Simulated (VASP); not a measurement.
Write the native input for VASP 6.6.1 that does the following.

```
Task                               : single point
Functional                         : r2SCANh
Potentials or basis                : VASP PAW PBE potentials, release 64 (Pb_d, S)
Cutoff                             : 520 eV
k mesh                             : 2 × 4 × 4
Occupations                        : gaussian, width 0.01 eV
Spin                               : no spin polarisation
Dipole correction                  : no
Grid for exact exchange (PRECFOCK) : Fast
Further INCAR settings             : ALGO = Normal; EDIFF = 1e-07; NBANDS = 50
Share of exact exchange            : 0.1
```

Crystal: PbS.

```
Pb S
1.0
     8.39691    0.00000    0.00000
     0.00000    4.19854    0.00000
     0.00000    0.00000    5.95490
Pb S
4 4
Cartesian
  1.0482 3.1489 4.4671
  5.2467 3.1489 4.4652
  7.3487 1.0496 1.4878
  3.1502 1.0496 1.4897
  7.3501 1.0496 4.4675
  3.1516 1.0496 4.4649
  1.0468 3.1489 1.4874
  5.2453 3.1489 1.4900
```

One way to write it, as run:

POSCAR

```
PbS
1.0
    8.3969062019      0.0000000000      0.0000000000
    0.0000000000      4.1985378032      0.0000000000
    0.0000000000      0.0000000000      5.9549033781
Pb S
4 4
Direct
    0.1248374606      0.7500000000      0.7501601666
    0.6248374606      0.7500000000      0.7498398334
    0.8751625394      0.2500000000      0.2498398334
    0.3751625394      0.2500000000      0.2501601666
    0.8753330558      0.2500000000      0.7502173291
    0.3753330558      0.2500000000      0.7497826709
    0.1246669442      0.7500000000      0.2497826709
    0.6246669442      0.7500000000      0.2502173291
```

INCAR.step1

```
SYSTEM = PbS
  ALGO = Normal
  EDIFF = 1E-5
  ENCUT = 520
  GGA = PE
  ISIF = 2
  ISMEAR = 0
  KPAR = 8
  LASPH = .TRUE.
  LREAL = .FALSE.
  LWAVE = .TRUE.
  NBANDS = 50
  NELM = 100
  PREC = Accurate
  SIGMA = 0.01
```

INCAR.step2

```
SYSTEM = PbS
  AEXX = 0.1
  ALGO = Normal
  EDIFF = 1E-7
  ENCUT = 520
  ISIF = 2
  ISMEAR = 0
  ISTART = 1
  KPAR = 8
  LASPH = .TRUE.
  LCHARG = .TRUE.
  LHFCALC = .TRUE.
  LMIXTAU = .TRUE.
  LREAL = .FALSE.
  LVHAR = .TRUE.
  LWAVE = .FALSE.
  METAGGA = R2SCAN
  NBANDS = 50
  NELM = 100
  PREC = Accurate
  PRECFOCK = Fast
  SIGMA = 0.01
```

KPOINTS

```
k-points
0
G
  2 4 4
  0 0 0
```

Potentials or basis: VASP PAW PBE potentials, release 64 (Pb_d, S).

The run is started by

```bash
$ cat potpaw_PBE.64/Pb_d/POTCAR potpaw_PBE.64/S/POTCAR > POTCAR
$ cp INCAR.step1 INCAR
$ mpirun -np 8 vasp_std > vasp.out
$ cp INCAR.step2 INCAR
$ mpirun -np 8 vasp_std > vasp.out
```

Results of the run:

- Pressure: 0.8 GPa
- Band gap on the k mesh: 1.04 eV

Caveat: the PAW data sets were made with another functional, which shifts forces and pressure a little; spin-orbit coupling is left out, which moves the levels of the heavy elements.

It took 20 min on 8 MPI ranks on Intel(R) Xeon(R) 6975P-C (Granite Rapids) (shared host), peak memory 0.56 GiB a rank.
